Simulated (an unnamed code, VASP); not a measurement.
## MgS5: VASP beside the unnamed code

```
CELL_PARAMETERS angstrom
4.65034 0.00000 0.00000
-2.32517 4.02731 0.00000
0.00000 0.00000 7.35926
ATOMIC_POSITIONS crystal
Mg 0.00000 0.00000 0.00000
S 0.00000 0.73655 0.50000
S 0.73655 0.00000 0.50000
S 0.26345 0.26345 0.50000
S 0.66667 0.33333 0.00000
S 0.33333 0.66667 0.00000
```

Change from the starting cell: species swapped into the Mg5Zn type (P-62m, No. 189).

Alike in both runs: functional PBE; k mesh 6 × 6 × 4; occupations gaussian, width 0.1 eV; no spin polarisation.

The unnamed code relaxed the structure, and its values are those at the end. VASP's run is a single point on that final structure, the one shown.

|  | VASP | unnamed code |
| --- | --- | --- |
| version | VASP 6.6.1 | unnamed code |
| potentials or method | VASP PAW PBE potentials, release 64 (Mg_sv, S) | scalar-relativistic, plane waves, PAW |
| plane-wave cutoff (eV) | 840 | 420 |
| valence electrons in the cell | 40 | 40 |

VASP gave:

* gap on the k mesh at the Fermi level (eV): none
* pressure (GPa): -0.3
* rms of the force components (eV/Å): 0.080

Q: What did the unnamed code give for the same quantities?

A: gap on the k mesh at the Fermi level (eV): none; pressure (GPa): 0.0; rms of the force components (eV/Å): 0.000.

A gap of «none» marks a metal or a gap that the smearing closes.

Cost of the runs:

|  | VASP | unnamed code |
| --- | --- | --- |
| wall time | not given | 16 s |
| run on | 1 core | 1 thread |
| processor | Intel Xeon Platinum 8259CL (Skylake/Cascade Lake) | Arm Neoverse V1 |
| launch command | `mpirun -np 1 vasp_std > vasp.out` | `dft run input.yaml --threads 1 --pin off --max-ram 2560MiB --backend cpu --events-out ev --progress --plain --runs-dir out` |

Each run was timed once on a host shared with other jobs, which can slow it. The unnamed code's time covers its whole relaxation, of 2 steps. The unnamed code was a development build.
